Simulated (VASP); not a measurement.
# SiC in VASP: further runs, part 2 of 2

VASP 6.6.1. Earlier steps stand in the parts before.

### Step 3. Single point, r2SCAN

The input, POSCAR:

```
SiC
1.0
    3.0830000000      0.0000000000      0.0000000000
   -1.5415000000      2.6699563199      0.0000000000
    0.0000000000      0.0000000000     28.0000000000
C Si
1 1
Direct
    0.3333333333      0.6666666667      0.5025535714
    0.6666666667      0.3333333333      0.4974464286
```

The input, INCAR.step1:

```
SYSTEM = SiC
PREC     = Accurate       ! precision mode
ENCUT    = 580            ! plane-wave cutoff, eV
ISMEAR   = 0              ! smearing method
SIGMA    = 0.02           ! smearing width, eV
LREAL    = .False.        ! projectors in reciprocal space
LASPH    = .True.         ! aspherical terms in the spheres
NELM     = 120            ! most SCF steps
LDIPOL   = .True.       
IDIPOL   = 3            
DIPOL    = 0.5 0.5 0.500
NBANDS   = 11             ! bands
GGA      = PE             ! functional
ALGO     = Normal         ! electronic algorithm
EDIFF    = 1E-5           ! SCF threshold, eV
LWAVE    = .True.         ! write WAVECAR
LCHARG   = .False.        ! write CHGCAR
GGA_COMPAT= .False.      
NELMDL   = -8
```

The input, INCAR.step2:

```
SYSTEM = SiC
PREC     = Accurate       ! precision mode
ENCUT    = 580            ! plane-wave cutoff, eV
EDIFF    = 1E-6           ! SCF threshold, eV
ISMEAR   = 0              ! smearing method
SIGMA    = 0.02           ! smearing width, eV
LREAL    = .False.        ! projectors in reciprocal space
LASPH    = .True.         ! aspherical terms in the spheres
NELM     = 120            ! most SCF steps
ALGO     = Normal         ! electronic algorithm
ISIF     = 2              ! what is computed and relaxed
LWAVE    = .False.        ! write WAVECAR
LCHARG   = .False.        ! write CHGCAR
LDIPOL   = .True.       
IDIPOL   = 3            
DIPOL    = 0.5 0.5 0.500
METAGGA  = R2SCAN         ! meta-GGA
LMIXTAU  = .True.       
NBANDS   = 11             ! bands
ISTART   = 1            
GGA_COMPAT= .False.
```

The input, KPOINTS:

```
regular mesh
0
Gamma
  9 9 1
  0 0 0
```

Potentials or basis: VASP PAW PBE potentials, release 64 (C, Si).

Run with:

```bash
> cat potpaw_PBE.64/C/POTCAR potpaw_PBE.64/Si/POTCAR > POTCAR
> cp INCAR.step1 INCAR
> mpirun -np 1 vasp_std > vasp.out
> cp INCAR.step2 INCAR
> mpirun -np 1 vasp_std > vasp.out
```

OUTCAR:

```text
SYSTEM = SiC
   PREC = Accurate
   ENCUT = 580
   EDIFF = 1E-6
   ISMEAR = 0
   LREAL = .False.
   LASPH = .True.
   NELM = 120
   ISIF = 2
   METAGGA = R2SCAN
   ISTART = 1

 ion  position               nearest neighbor table
   1  0.333  0.667  0.503-   2 1.79   2 1.79   2 1.79
   2  0.667  0.333  0.497-   1 1.79   1 1.79   1 1.79

  LATTYP: Found a hexagonal cell.
 ALAT       =     3.0830000000
 C/A-ratio  =     9.0820629257

  Lattice vectors:

 A1 = (   3.0830000000,   0.0000000000,   0.0000000000)
 A2 = (  -1.5415000000,   2.6699563199,   0.0000000000)
 A3 = (   0.0000000000,   0.0000000000,  28.0000000000)

Analysis of symmetry for initial positions (statically):
=====================================================================
 Subroutine PRICEL returns:
 Original cell was already a primitive cell.

 Routine SETGRP: Setting up the symmetry group for a
 hexagonal supercell.

 Subroutine GETGRP returns: Found  6 space group operations
 (whereof  6 operations were pure point group operations)
 out of a pool of 24 trial point group operations.

[... 165 lines left out ...]
      6       0.9481      0.00000
      7       1.2729      0.00000
      8       1.7268      0.00000
      9       1.8214      0.00000
     10       2.5467      0.00000
     11       2.8030      0.00000
[... 141 lines left out ...]
 k-point    12 :       0.3333    0.3333    0.0000
  band No.  band energies     occupation
      1     -14.8746      2.00000
      2     -11.4616      2.00000
      3      -9.8632      2.00000
      4      -4.0145      2.00000
      5      -1.2831      0.00000
      6       3.1374      0.00000
      7       4.0998      0.00000
      8       5.7934      0.00000
      9       6.8719      0.00000
     10       7.8293      0.00000
     11       7.8582      0.00000

------------------------ aborting loop because EDIFF is reached ----------------------------------------

 vacuum level on the upper side and lower side of the slab       (xc-potential included)         0.362        -0.367

  FORCE on cell =-STRESS in cart. coord.  units (eV):
  Direction    XX          YY          ZZ          XY          YZ          ZX
  --------------------------------------------------------------------------------------
  -------------------------------------------------------------------------------------
  Total       -0.3313749     -0.3313749     -0.1469075      0.0000000     -0.0000000     -0.0000000
  in kB       -2.3035332     -2.3035332     -1.0212192      0.0000000     -0.0000000     -0.0000000
  external PRESSURE =      -1.8760952 kB  Pullay stress =       0.0000000 kB

 VOLUME and BASIS-vectors are now :
 -----------------------------------------------------------------------------
  energy-cutoff  :      580.00
  volume of cell :      230.48
      direct lattice vectors                 reciprocal lattice vectors
     3.083000000  0.000000000  0.000000000     0.324359390  0.187268981  0.000000000
    -1.541500000  2.669956320  0.000000000     0.000000000  0.374537962  0.000000000
     0.000000000  0.000000000 28.000000000     0.000000000  0.000000000  0.035714286

 POSITION                                       TOTAL-FORCE (eV/Angst)
 -----------------------------------------------------------------------------------
     -0.00000      1.77997     14.07150         0.000000      0.000000     -0.897296
      1.54150      0.88999     13.92850        -0.000000      0.000000      0.897296
 -----------------------------------------------------------------------------------
    total drift:                               -0.000000     -0.000001      0.000066

  FREE ENERGIE OF THE ION-ELECTRON SYSTEM (eV)
  ---------------------------------------------------
  free  energy   TOTEN  =       -18.1424633604 eV

  energy  without entropy=      -18.1424633604  energy(sigma->0) =      -18.14246336

 vacuum level on the upper side and lower side of the slab         1.553         0.814
```

OUTCAR.step1:

```text
SYSTEM = SiC
   PREC = Accurate
   ENCUT = 580
   ISMEAR = 0
   LREAL = .False.
   LASPH = .True.
   NELM = 120
   GGA = PE
[... 378 lines left out ...]
     -0.00000      1.77997     14.07150        -0.000000      0.000000     -0.791289
      1.54150      0.88999     13.92850         0.000000     -0.000000      0.791289
 -----------------------------------------------------------------------------------
    total drift:                                0.000000     -0.000000      0.000033

  FREE ENERGIE OF THE ION-ELECTRON SYSTEM (eV)
  ---------------------------------------------------
  free  energy   TOTEN  =       -13.9954254081 eV

  energy  without entropy=      -13.9954254081  energy(sigma->0) =      -13.99542541

 vacuum level on the upper side and lower side of the slab         1.536         0.823
```

Wall time 95 s (1 thread of Intel Xeon 6975P-C (Granite Rapids), shared host); peak memory 0.4 GiB.

Results:

| Item | Value |
| --- | --- |
| Free energy | -18.1425 eV |
| Largest force | 0.897 eV/Å |
| Band gap on the k mesh | 2.73 eV |

Forces on the atoms (eV/Å):
```
C    0.000  0.000 -0.897
Si   0.000  0.000  0.897
```

Levels at points of the mesh, in eV from the valence-band top:
```csv
k point,band 1,band 2,band 3,band 4,band 5,band 6,band 7,band 8,band 9
"(0.00, 0.00, 0.00)",-14.48,-4.01,-1.32,-1.32,3.27,4.96,5.29,5.74,5.84
```

Caveat: the PAW data sets were made with another functional, which shifts forces and pressure a little.

### Step 4. Single point, r2SCAN

The input, POSCAR:

```
SiC
1.0
    3.0830000000      0.0000000000      0.0000000000
   -1.5415000000      2.6699563199      0.0000000000
    0.0000000000      0.0000000000     28.0000000000
C Si
1 1
Direct
    0.3333333333      0.6666666667      0.5076607143
    0.6666666667      0.3333333333      0.4923392857
```

The input, INCAR.step1:

```
  ALGO = Normal
  DIPOL = 0.5 0.5 0.500
  EDIFF = 1E-5
  ENCUT = 580
  GGA = PE
  GGA_COMPAT = F
  IDIPOL = 3
  ISMEAR = 0
  LASPH = T
  LCHARG = F
  LDIPOL = T
  LREAL = F
  LWAVE = T
  NBANDS = 11
  NELM = 120
  NELMDL = -8
  PREC = Accurate
  SIGMA = 0.02
```

The input, INCAR.step2:

```
  ALGO = Normal
  DIPOL = 0.5 0.5 0.500
  EDIFF = 1E-6
  ENCUT = 580
  GGA_COMPAT = F
  IDIPOL = 3
  ISIF = 2
  ISMEAR = 0
  ISTART = 1
  LASPH = T
  LCHARG = F
  LDIPOL = T
  LMIXTAU = T
  LREAL = F
  LWAVE = F
  METAGGA = R2SCAN
  NBANDS = 11
  NELM = 120
  PREC = Accurate
  SIGMA = 0.02
```

The input, KPOINTS:

```
k-points
0
Gamma
  9 9 1
```

Run with:

```bash
> cat potpaw_PBE.64/C/POTCAR potpaw_PBE.64/Si/POTCAR > POTCAR
> cp INCAR.step1 INCAR
> mpirun -np 1 vasp_std > vasp.out
> cp INCAR.step2 INCAR
> mpirun -np 1 vasp_std > vasp.out
```

Wall time 96 s (1 thread of Intel Xeon 6975P-C (Granite Rapids), shared host); peak memory 0.41 GiB.

The run converged. Its results:

```yaml
Free_energy: -17.6321 eV
Largest_force: 2.695 eV/Å
Band_gap_on_the_k_mesh: 1.94 eV
```

Forces on the atoms (eV/Å):
```
C    0.000  0.000 -2.695
Si   0.000  0.000  2.695
```

Levels at points of the mesh, in eV from the valence-band top:
```tsv
k point	band 1	band 2	band 3	band 4	band 5	band 6	band 7	band 8	band 9
(0.00, 0.00, 0.00)	-14.27	-4.17	-0.78	-0.78	2.37	4.58	5.05	5.85	6.25
```

Caveat: the PAW data sets were made with another functional, which shifts forces and pressure a little.

### Step 5. Single point, r2SCAN

The input, POSCAR:

```
SiC
1.0
    3.0830000000      0.0000000000      0.0000000000
   -1.5415000000      2.6699563199      0.0000000000
    0.0000000000      0.0000000000     28.0000000000
C Si
1 1
Direct
    0.3333333333      0.6666666667      0.5127500000
    0.6666666667      0.3333333333      0.4872500000
```

The input, INCAR.step1:

```
SYSTEM = SiC
ALGO = Normal ; DIPOL = 0.5 0.5 0.500
EDIFF = 1E-5 ; ENCUT = 580
GGA = PE ; GGA_COMPAT = .False.
IDIPOL = 3 ; ISMEAR = 0
LASPH = .True. ; LCHARG = .False.
LDIPOL = .True. ; LREAL = .False.
LWAVE = .True. ; NBANDS = 11
NELM = 120 ; NELMDL = -8
PREC = Accurate ; SIGMA = 0.02
```

The input, INCAR.step2:

```
SYSTEM = SiC
ALGO = Normal ; DIPOL = 0.5 0.5 0.500
EDIFF = 1E-6 ; ENCUT = 580
GGA_COMPAT = .False. ; IDIPOL = 3
ISIF = 2 ; ISMEAR = 0
ISTART = 1 ; LASPH = .True.
LCHARG = .True. ; LDIPOL = .True.
LELF = .True. ; LMIXTAU = .True.
LREAL = .False. ; LVACPOTAV = .True.
LVHAR = .True. ; LWAVE = .False.
METAGGA = R2SCAN ; NBANDS = 11
NELM = 120 ; PREC = Accurate
SIGMA = 0.02
```

The input, KPOINTS:

```
k-points
0
Gamma
  9 9 1
  0 0 0
```

Run with:

```bash
> cat potpaw_PBE.64/C/POTCAR potpaw_PBE.64/Si/POTCAR > POTCAR
> cp INCAR.step1 INCAR
> mpirun -np 1 vasp_std > vasp.out
> cp INCAR.step2 INCAR
> mpirun -np 1 vasp_std > vasp.out
```

Wall time 94 s (1 thread of Intel Xeon 6975P-C (Granite Rapids), shared host); peak memory 0.41 GiB.

It converged, with:

| Quantity | Value |
| --- | --- |
| Free energy | -16.5608 eV |
| Largest force | 4.930 eV/Å |
| Band gap on the k mesh | 0.93 eV (least direct gap 1.30 eV) |
| Ionisation potential of the upper face | 6.19 eV |

Forces on the atoms (eV/Å):
```
C    0.000  0.000 -4.930
Si   0.000  0.000  4.930
```

Levels at points of the mesh, in eV from the valence-band top:
```csv
k point,band 1,band 2,band 3,band 4,band 5,band 6,band 7,band 8,band 9
"(0.00, 0.00, 0.00)",-13.98,-4.78,0.00,0.00,1.30,4.11,4.59,5.45,6.22
```

Caveat: the PAW data sets were made with another functional, which shifts forces and pressure a little.

### Step 6. Single point, r2SCAN

The input, POSCAR:

```
SiC
1.0
    3.0830000000      0.0000000000      0.0000000000
   -1.5415000000      2.6699563199      0.0000000000
    0.0000000000      0.0000000000     28.0000000000
C Si
1 1
Direct
    0.3333333333      0.6666666667      0.5178571429
    0.6666666667      0.3333333333      0.4821428571
```

The input, INCAR.step1:

```
PREC = Accurate ; ENCUT = 580
ISMEAR = 0 ; SIGMA = 0.02
LREAL = F ; LASPH = T
NELM = 120 ; LDIPOL = T
IDIPOL = 3 ; DIPOL = 0.5 0.5 0.500
NBANDS = 11 ; GGA = PE
ALGO = Normal ; EDIFF = 1E-5
LWAVE = T ; LCHARG = F
GGA_COMPAT = F ; NELMDL = -8
```

The input, INCAR.step2:

```
PREC = Accurate ; ENCUT = 580
EDIFF = 1E-6 ; ISMEAR = 0
SIGMA = 0.02 ; LREAL = F
LASPH = T ; NELM = 120
ALGO = Normal ; ISIF = 2
LWAVE = F ; LCHARG = F
LDIPOL = T ; IDIPOL = 3
DIPOL = 0.5 0.5 0.500 ; METAGGA = R2SCAN
LMIXTAU = T ; NBANDS = 11
ISTART = 1 ; GGA_COMPAT = F
```

The input, KPOINTS:

```
regular mesh
0
Gamma
  9 9 1
```

Potentials or basis: VASP PAW PBE potentials, release 64 (C, Si).

Run with:

```bash
> cat potpaw_PBE.64/C/POTCAR potpaw_PBE.64/Si/POTCAR > POTCAR
> cp INCAR.step1 INCAR
> mpirun -np 1 vasp_std > vasp.out
> cp INCAR.step2 INCAR
> mpirun -np 1 vasp_std > vasp.out
```

It took 96 s on 1 thread of Intel Xeon 6975P-C (Granite Rapids), shared host; peak memory 0.4 GiB.

It converged, with:

```yaml
Free_energy: -14.9075 eV
Largest_force: 6.125 eV/Å
Band_gap_on_the_k_mesh: zero (bands 4 and 5 overlap by 0.71 eV)
```

Forces on the atoms (eV/Å):
```
C    0.000  0.000 -6.125
Si   0.000  0.000  6.125
```

Levels at points of the mesh, in eV from the Fermi level:
```csv
k point,band 1,band 2,band 3,band 4,band 5,band 6,band 7,band 8
"(0.00, 0.00, 0.00)",-13.85,-5.78,0.08,0.56,0.56,3.68,4.17,5.02
```

Caveat: the PAW data sets were made with another functional, which shifts forces and pressure a little.

### Step 7. The runs side by side

| cell | gap on the mesh (eV) | largest force (eV/Å) |
| --- | --- | --- |
| as given, atomic positions A | 0.01 | 6.01 |
| as given, atomic positions B | 2.73 | 0.90 |
| as given, atomic positions C | 1.94 | 2.69 |
| as given, atomic positions D | 0.93 | 4.93 |
| as given, atomic positions E | none | 6.13 |

Alike in all rows: task single point; level r2SCAN; potentials or basis VASP PAW PBE potentials, release 64 (C, Si); no spin polarisation; k mesh 9 × 9 × 1; cutoff (eV) 580; smearing gaussian 0.02 eV.

Caveats: the PAW data sets were made with another functional, which shifts forces and pressure a little; the smearing spreads over this small gap (at least some runs); semilocal functionals underestimate gaps, and a narrow one can read as zero (at least some runs).

Total energies depend on the potentials used, so only differences within one code and one set of settings carry meaning.
